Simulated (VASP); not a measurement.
The system is MoS2, a slab with vacuum.

```
Mo S
1.0
     3.18387    0.00000    0.00000
    -1.59194    2.75731    0.00000
     0.00000    0.00000   30.57252
Mo S
1 2
Cartesian
  0.0000 1.8382 9.0000
  1.5919 0.9191 10.5524
  1.5919 0.9191 7.4476
```

Base run:

```yaml
Program: VASP 6.6.1
Functional: HSE06
Potentials_or_basis: VASP PAW PBE potentials, release 64 (Mo_sv, S)
Cutoff: 520 eV
k_mesh: 6 × 6 × 1
Occupations: gaussian, width 0.01 eV
Spin: no spin polarisation
```

Its results: band gap on the k mesh 2.12 eV; largest force 0.343 eV/Å.

Q: The run is repeated on the same cell with these changes: functional from HSE06 to r2SCAN0; further incar settings from ALGO = Normal; EDIFF = 1e-06; NBANDS = 20 to ALGO = Normal; EDIFF = 1e-07; NBANDS = 20. What comes out?

A: Band gap on the k mesh 2.88 eV; largest force 0.429 eV/Å.

Caveats: the PAW data sets were made with another functional, which shifts forces and pressure a little.

A k mesh can miss the band edges.

Time and hardware: of two timed runs behind this (inputs of 3 atoms), the shorter took 34 min of wall time and the longer 83 min, on one MPI rank of Intel Xeon 8259CL or Intel Xeon Platinum 8488C (Sapphire Rapids). The hosts were shared, so the times are rough.
